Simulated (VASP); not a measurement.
Here is a VASP 6.6.1 calculation.

Contents of INCAR:

```
SYSTEM = SrB
  PREC = Accurate
  ENCUT = 500
  EDIFF = 1E-7
  ISMEAR = 0
  SIGMA = 0.1
  LREAL = .False.
  LASPH = .True.
  NELM = 120
  ALGO = Normal
  ISIF = 3
  LWAVE = .False.
  LCHARG = .False.
  GGA = PE
  IBRION = 2
  NSW = 90
  EDIFFG = -0.04
  GGA_COMPAT = .False.
  NELMIN = 4
```

Contents of KPOINTS:

```
Automatic mesh
0
Gamma
  6 6 6
  0 0 0
```

POSCAR

```
SrB
1.0
    0.0000000000      2.6783571200      2.6783571200
    2.6783571200      0.0000000000      2.6783571200
    2.6783571200      2.6783571200      0.0000000000
Sr B
1 1
Direct
    0.5000000000      0.5000000000      0.5000000000
    0.0000000000      0.0000000000      0.0000000000
```

Potentials or basis: VASP PAW PBE potentials, release 64 (Sr_sv, B).

Run with:

```bash
$ cat potpaw_PBE.64/Sr_sv/POTCAR potpaw_PBE.64/B/POTCAR > POTCAR
$ mpirun -np 1 vasp_std > vasp.out
```

Task: Predict the relaxed volume.

Result: 26.48 Å³/atom.

Task: What does it give for the space group after relaxing (to 0.1 Å)?

Result: Fm-3m (No. 225).

Task: Estimate the relaxed cell.

Result: a = 4.215 Å, b = 4.215 Å, c = 4.215 Å, α = 60.00°, β = 60.00°, γ = 60.00°.

The path:
```tsv
step	energy change (eV)	largest force (eV/Å)	pressure (GPa)	volume (Å³)
1	0.0000	0.0000	20.58	38.43
2	-0.7302	0.0000	-0.49	53.85
3	-0.7313	0.0000	0.08	52.96
```

Caveat: the volume moved by over 15 % at a fixed basis, so the end points are rough; an odd number of electrons without spin polarisation forces a metal; a magnetic or distorted state may lie lower.

Time and hardware: the PBE cell relaxation behind this (2 atoms in its input) took 20 s of wall time on one MPI rank of Intel Xeon Platinum 8375C (Ice Lake). The host was shared, so the time is rough.
